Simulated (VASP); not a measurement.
Set up this calculation in VASP 6.6.1, as the native input.

| Item | Value |
| --- | --- |
| Task | single point |
| Functional | PBE |
| Potentials or basis | VASP PAW PBE potentials, release 64 (Hf_pv, Hg) |
| Cutoff | 400 eV |
| k mesh | 7 × 7 × 7 |
| Occupations | gaussian, width 0.1253 eV |
| Spin | no spin polarisation |
| Dipole correction | no |
| k mesh for the DOS | 11 × 11 × 11 |
| Occupations for the DOS | tetrahedron |
| Further INCAR settings | ALGO = Normal; EDIFF = 1e-06 |

The system is HfHg2.

```
Hf Hg
1.0
     0.00000    4.10280    4.10280
     4.10280    0.00000    4.10280
     4.10280    4.10280    0.00000
Hf Hg
2 4
Direct
  0.00000 0.00000 0.00000
  0.25000 0.25000 0.25000
  0.62500 0.62500 0.62500
  0.12500 0.62500 0.62500
  0.62500 0.62500 0.12500
  0.62500 0.12500 0.62500
```

These files were run (other wordings do the same):

POSCAR

```
HfHg2
1.0
    0.0000000000      4.1028010000      4.1028010000
    4.1028010000      0.0000000000      4.1028010000
    4.1028010000      4.1028010000      0.0000000000
Hf Hg
2 4
Direct
    0.0000000000      0.0000000000      0.0000000000
    0.2500000000      0.2500000000      0.2500000000
    0.6250000000      0.6250000000      0.6250000000
    0.1250000000      0.6250000000      0.6250000000
    0.6250000000      0.6250000000      0.1250000000
    0.6250000000      0.1250000000      0.6250000000
```

INCAR.step1

```
  PREC = Accurate
  ENCUT = 400
  EDIFF = 1E-6
  ISMEAR = 0
  SIGMA = 0.1253
  LREAL = False
  LASPH = True
  NELM = 120
  ALGO = Normal
  ISIF = 2
  LWAVE = False
  LCHARG = True
  LMAXMIX = 4
  GGA = PE
  NBANDS = 43
  GGA_COMPAT = False
  NEDOS = 2001
  LORBIT = 11
```

KPOINTS.step1

```
Automatic mesh
0
Gamma
  7 7 7
```

INCAR.step2

```
  PREC = Accurate
  ENCUT = 400
  EDIFF = 1E-6
  ISMEAR = -5
  SIGMA = 0.1253
  LREAL = False
  LASPH = True
  NELM = 120
  ALGO = Normal
  ISIF = 2
  LWAVE = False
  LCHARG = False
  LMAXMIX = 4
  GGA = PE
  LORBIT = 10
  NEDOS = 1001
  ICHARG = 11
  GGA_COMPAT = False
```

KPOINTS.step2

```
Automatic mesh
0
Gamma
  11 11 11
```

Potentials or basis: VASP PAW PBE potentials, release 64 (Hf_pv, Hg).

The run is started by

```bash
$ cat potpaw_PBE.64/Hf_pv/POTCAR potpaw_PBE.64/Hg/POTCAR > POTCAR
$ cp INCAR.step1 INCAR
$ cp KPOINTS.step1 KPOINTS
$ mpirun -np 1 vasp_std > vasp.out
$ cp INCAR.step2 INCAR
$ cp KPOINTS.step2 KPOINTS
$ mpirun -np 1 vasp_std > vasp.out
```

It gave:

```json
{"Valence electrons inside the program's atomic spheres": "Hf 7.83; Hg 10.55"}
```

Run time: 4.8 min on 1 thread of Intel(R) Xeon(R) Processor (Emerald Rapids), on a shared host, peak memory 0.33 GiB.
